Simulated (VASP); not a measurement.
# HfTeO in VASP: single point with HSE06

Aim: the single point of HfTeO with HSE06.

All numbers are computed with VASP 6.6.1; they aren't measurements. Logs are shortened: lines on timing, memory, paths and dates and some standing lists are left out, and cuts for length are marked.

**1. The cell of the first run**

The cell holds a slab with vacuum, 3 atoms: a = 3.653 Å, b = 3.653 Å, c = 30.314 Å, α = 90.00°, β = 90.00°, γ = 120.00°.

**2. Single point, HSE06 (strain +3.0%)**

The input, POSCAR:

```
HfTeO
1.0
    3.6527522866      0.0000000000      0.0000000000
   -1.8263761433      3.1633762739      0.0000000000
    0.0000000000      0.0000000000     30.3139584112
Hf O Te
1 1 1
Direct
    0.0000000000      0.0000000000      0.3105843396
    0.3333333333      0.6666666667      0.3333161934
    0.6666666667      0.3333333333      0.2467782637
```

The input, INCAR.step1:

```
  ALGO = Normal
  DIPOL = 0.5 0.5 0.297
  EDIFF = 1E-5
  ENCUT = 520
  GGA = PE
  GGA_COMPAT = F
  IDIPOL = 3
  ISIF = 2
  ISMEAR = 0
  LASPH = T
  LDIPOL = T
  LREAL = F
  LWAVE = T
  NBANDS = 18
  NELM = 120
  NELMDL = -8
  PREC = Accurate
  SIGMA = 0.01
```

The input, INCAR.step2:

```
  ALGO = Normal
  DIPOL = 0.5 0.5 0.297
  EDIFF = 1E-6
  ENCUT = 520
  GGA = PE
  GGA_COMPAT = F
  HFSCREEN = 0.2079
  IDIPOL = 3
  ISIF = 2
  ISMEAR = 0
  ISTART = 1
  LASPH = T
  LCHARG = T
  LDIPOL = T
  LELF = T
  LHFCALC = T
  LREAL = F
  LVACPOTAV = T
  LVHAR = T
  LWAVE = F
  NBANDS = 18
  NELM = 120
  PREC = Accurate
  PRECFOCK = Normal
  SIGMA = 0.01
```

The input, KPOINTS:

```
k-points
0
Gamma
  6 6 1
```

Potentials or basis: VASP PAW PBE potentials, release 64 (Hf_pv, O, Te).

The run is started by

```sh
cat potpaw_PBE.64/Hf_pv/POTCAR potpaw_PBE.64/O/POTCAR potpaw_PBE.64/Te/POTCAR > POTCAR
cp INCAR.step1 INCAR
mpirun -np 1 vasp_std > vasp.out
cp INCAR.step2 INCAR
mpirun -np 1 vasp_std > vasp.out
```

OUTCAR:

```text
EDIFF = 1E-6
   ENCUT = 520
   GGA = PE
   HFSCREEN = 0.2079
   ISIF = 2
   ISMEAR = 0
   ISTART = 1
   LASPH = T
   LHFCALC = T
   LREAL = F
   NELM = 120
   PREC = Accurate
   PRECFOCK = Normal

 ion  position               nearest neighbor table
   1  0.000  0.000  0.311-   2 2.22   2 2.22   2 2.22   3 2.86   3 2.86   3 2.86
   2  0.333  0.667  0.333-   1 2.22   1 2.22   1 2.22
   3  0.667  0.333  0.247-   1 2.86   1 2.86   1 2.86

  LATTYP: Found a hexagonal cell.
 ALAT       =     3.6527522866
 C/A-ratio  =     8.2989362630

  Lattice vectors:

 A1 = (   3.6527522866,   0.0000000000,   0.0000000000)
 A2 = (  -1.8263761433,   3.1633762739,   0.0000000000)
 A3 = (   0.0000000000,   0.0000000000,  30.3139584112)

Analysis of symmetry for initial positions (statically):
=====================================================================
 Subroutine PRICEL returns:
 Original cell was already a primitive cell.

 Routine SETGRP: Setting up the symmetry group for a
 hexagonal supercell.

 Subroutine GETGRP returns: Found  6 space group operations
 (whereof  6 operations were pure point group operations)
 out of a pool of 24 trial point group operations.

The static configuration has the point symmetry C_3v.

Analysis of symmetry for dynamics (positions and initial velocities):
=====================================================================
 Subroutine PRICEL returns:
 Original cell was already a primitive cell.

 Routine SETGRP: Setting up the symmetry group for a
 hexagonal supercell.

 Subroutine GETGRP returns: Found  6 space group operations
 (whereof  6 operations were pure point group operations)
 out of a pool of 24 trial point group operations.

The dynamic configuration has the point symmetry C_3v.

 Subroutine INISYM returns: Found  6 space group operations
 (whereof  6 operations are pure point group operations),
 and found     1 'primitive' translations

----------------------------------------------------------------------------------------

                                     Primitive cell

  volume of cell :     350.2787

  direct lattice vectors                    reciprocal lattice vectors
     3.652752287  0.000000000  0.000000000     0.273766169  0.158058971  0.000000000
    -1.826376143  3.163376274  0.000000000     0.000000000  0.316117943  0.000000000
[... 79 lines left out ...]
   PSTRESS=    0.0 pullay stress
   NELECT =      22.0000    total number of electrons
   NUPDOWN=      -1.0000    fix difference up-down
   EMIN   =  10.00;   EMAX   =-10.00  energy-range for DOS
   EFERMI =   0.00;   METHOD = LEGACY
   ISMEAR =     0;   SIGMA  =   0.01  broadening in eV -4-tet -1-fermi 0-gaus
   EFERMI_NEDOS =   21; number of points for ismear=-14 and -15
   IALGO  =     38    algorithm
   IMIX   =      1    mixing-type and parameters
     AMIX     =   0.40;   BMIX     =  1.00
     AMIX_MAG =   1.60;   BMIX_MAG =  1.00
  volume/ion in A,a.u.               =     116.76       787.93
  Fermi-wavevector in a.u.,A,eV,Ry     =   0.650745  1.229731  5.761654  0.423470
  Thomas-Fermi vector in A             =   1.720123
   LORBIT       =      0    0 simple, 1 ext, 2 COOP (PROOUT), +10 PAW based schemes
   GGA     = PE    functional components
   LHFCALC =     T    Hartree Fock is set to
   PRECFOCK=normal    Normal, Fast or Accurate (Low or Medium for compatibility)
   ENCUT4O =  -1.0   cutoff for four orbital integrals eV
   NKREDX  =     1    reduce k-point grid by
   NKREDY  =     1    reduce k-point grid by
   NKREDZ  =     1    reduce k-point grid by
   AEXX    =    0.2500 exact exchange contribution
   HFSCREEN=    0.2079 screening length (either q_TF or 0.3 A-1)
   HFSCREENC=   0.2079 screening length for correlation (either q_TF or 0.3 A-1)
   ENCUTFOCK=  -1.0 apply spherical cutoff to Coloumb kernel
   IVDW    =     0    specifies the selected vdW correction
   LEPSILON=     F    determine dielectric tensor
   LRPA    =     F    only Hartree local field effects (RPA)
 non-spin polarized calculation
 Gauss-broadening in eV      SIGMA  =   0.01
  energy-cutoff  :      520.00
  volume of cell :      350.28
 maximum number of plane-waves:      9447
 NGX is ok and might be reduce to    28
  NGX = 24; NGY = 24; NGZ =180

 number of electron      22.0000000 magnetization

 dipolmoment           0.000000      0.000000     -0.093297 electrons x Angstroem

 Free energy of the ion-electron system (eV)
  ---------------------------------------------------
  ext. energy  EPLUGINS =         0.00000000
  ---------------------------------------------------
  free energy    TOTEN  =       -28.00184878 eV

  energy without entropy =      -28.00184878  energy(sigma->0) =      -28.00184878

 E-fermi :  -1.7971     XC(G=0):  -1.9175

 val. band max:       -1.8499639104   @ k =   0.0000   0.0000   0.0000
 cond. band min:      -0.8412403740   @ k =   0.3333   0.0000   0.0000
 fundamental gap:      1.0087235363
 Fermi energy:        -1.7971300145

 k-point     1 :       0.0000    0.0000    0.0000
  band No.  band energies     occupation
      1     -36.9247      2.00000
      2     -36.7813      2.00000
      3     -36.7813      2.00000
      4     -24.1410      2.00000
      5     -15.4286      2.00000
      6      -9.2209      2.00000
[... 124 lines left out ...]
      5     -13.6409      2.00000
      6      -9.0956      2.00000
[... 10 lines left out ...]
     17       3.8376      0.00000
     18       4.9594      0.00000

------------------------ aborting loop because EDIFF is reached ----------------------------------------

  FORCE on cell =-STRESS in cart. coord.  units (eV):
  Direction    XX          YY          ZZ          XY          YZ          ZX
  --------------------------------------------------------------------------------------
  -------------------------------------------------------------------------------------
  Total       -3.6179516     -3.6179516     -0.5560035      0.0000000      0.0000000      0.0000000
  in kB      -16.5485370    -16.5485370     -2.5431643      0.0000000      0.0000000      0.0000000
  external PRESSURE =     -11.8800794 kB  Pullay stress =       0.0000000 kB

 VOLUME and BASIS-vectors are now :
 -----------------------------------------------------------------------------
  energy-cutoff  :      520.00
  volume of cell :      350.28
      direct lattice vectors                 reciprocal lattice vectors
     3.652752287  0.000000000  0.000000000     0.273766169  0.158058971  0.000000000
    -1.826376143  3.163376274  0.000000000     0.000000000  0.316117943  0.000000000
     0.000000000  0.000000000 30.313958411     0.000000000  0.000000000  0.032988104

 POSITION                                       TOTAL-FORCE (eV/Angst)
 -----------------------------------------------------------------------------------
      0.00000      0.00000      9.41504        -0.000000     -0.000000     -0.083180
     -0.00000      2.10892     10.10413        -0.000000     -0.000000     -0.151003
      1.82638      1.05446      7.48083         0.000000      0.000000      0.234183
 -----------------------------------------------------------------------------------
    total drift:                               -0.000000      0.000000     -0.001198

  FREE ENERGIE OF THE ION-ELECTRON SYSTEM (eV)
  ---------------------------------------------------
  free  energy   TOTEN  =       -28.0018487769 eV

  energy  without entropy=      -28.0018487769  energy(sigma->0) =      -28.00184878

 vacuum level on the upper side and lower side of the slab         1.029         2.505
```

OUTCAR.step1:

```text
EDIFF = 1E-5
   ENCUT = 520
   GGA = PE
   ISIF = 2
   ISMEAR = 0
   LASPH = T
   LREAL = F
[... 360 lines left out ...]
     -0.00000      2.10892     10.10413         0.000000      0.000000     -0.014463
      1.82638      1.05446      7.48083        -0.000000      0.000000     -0.201312
 -----------------------------------------------------------------------------------
    total drift:                               -0.000000      0.000000     -0.000228

  FREE ENERGIE OF THE ION-ELECTRON SYSTEM (eV)
  ---------------------------------------------------
  free  energy   TOTEN  =       -23.4517608584 eV

  energy  without entropy=      -23.4517608584  energy(sigma->0) =      -23.45176086

 vacuum level on the upper side and lower side of the slab         1.031         2.485
```

It took 64 min on 1 thread of Intel Xeon 8259CL, shared host; peak memory 0.68 GiB.

Results:

| Property | Result |
| --- | --- |
| Free energy | -28.0018 eV |
| Largest force | 0.234 eV/Å |
| Band gap on the k mesh | 1.01 eV (least direct gap 1.35 eV) |

Forces on the atoms (eV/Å):
```
Hf   0.000  0.000 -0.083
O    0.000  0.000 -0.151
Te   0.000  0.000  0.234
```

Caveat: the cell differs from its parent crystal (strain +3.0%); the PAW data sets were made with another functional, which shifts forces and pressure a little; spin-orbit coupling is left out, which moves the levels of the heavy elements.
